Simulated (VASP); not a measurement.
**CrPb7S8: single point with PBEsol+U**

Crystal: CrPb7S8.

```
CELL_PARAMETERS angstrom
0.00000 5.92370 5.92370
5.92370 0.00000 5.92370
5.92370 5.92370 0.00000
ATOMIC_POSITIONS crystal
Cr 0.00000 0.00000 0.00000
Pb 0.00000 0.00000 0.50000
Pb 0.00000 0.50000 0.00000
Pb 0.00000 0.50000 0.50000
Pb 0.50000 0.00000 0.00000
Pb 0.50000 0.00000 0.50000
Pb 0.50000 0.50000 0.00000
Pb 0.50000 0.50000 0.50000
S 0.25000 0.25000 0.25000
S 0.23685 0.23685 0.76315
S 0.23685 0.76315 0.23685
S 0.23685 0.76315 0.76315
S 0.76315 0.23685 0.23685
S 0.76315 0.23685 0.76315
S 0.76315 0.76315 0.23685
S 0.75000 0.75000 0.75000
```

```
Program                : VASP 6.6.1
Task                   : single point
Functional             : PBEsol
Potentials or basis    : VASP PAW PBE potentials, release 64 (Cr_pv, Pb_d, S)
Cutoff                 : 520 eV
k mesh                 : 3 × 3 × 3
Occupations            : gaussian, width 0.05 eV
Spin                   : no spin polarisation
Hubbard terms          : Cr d U = 3.0 eV
Dipole correction      : no
Further INCAR settings : LREAL = Auto; ALGO = Normal; EDIFF = 1e-07; NBANDS = 93
```

```
Pressure               : -4.2 GPa
Largest force          : 0.358 eV/Å
Band gap on the k mesh : zero (bands 79 and 80 overlap by 0.22 eV)
```

Forces in eV/Å, atoms in the order of the input:
```
Cr   0.000  0.000  0.000
Pb   0.000  0.000  0.000
Pb   0.000  0.000  0.000
Pb   0.000  0.000  0.000
Pb   0.000  0.000  0.000
Pb   0.000  0.000  0.000
Pb   0.000  0.000  0.000
Pb   0.000  0.000  0.000
S    0.000  0.000  0.000
S    0.000  0.000 -0.358
S    0.000 -0.358  0.000
S    0.358  0.000  0.000
S   -0.358  0.000  0.000
S    0.000  0.358  0.000
S    0.000  0.000  0.358
S    0.000  0.000  0.000
```

Levels at points of the mesh, in eV from the Fermi level:
```csv
k point,band 76,band 77,band 78,band 79,band 80,band 81,band 82,band 83
"(0.00, 0.00, 0.00)",-0.73,-0.73,0.01,0.20,0.20,0.20,0.32,0.32
```

Eigenvalues of the final occupation matrices:
| site | spin | trace | eigenvalues |
| --- | --- | --- | --- |
| site 1 d | 1 | 2.03 | 0.09 0.09 0.62 0.62 0.62 |
| site 1 d | 2 | 2.03 | 0.09 0.09 0.62 0.62 0.62 |

It took 11 min on 1 thread of Intel(R) Xeon(R) Platinum 8259CL CPU @ 2.50GHz (Skylake/Cascade Lake), with other jobs on the host, peak memory 0.6 GiB.

Caveat: the cell stands under tension; the PAW data sets were made with another functional, which shifts forces and pressure a little; spin-orbit coupling is left out, which moves the levels of the heavy elements; the run has no spin polarisation; U without spin polarisation on a metal has little footing. Spin polarisation is off, so any magnetic state and its effect on volume and gap are missing.
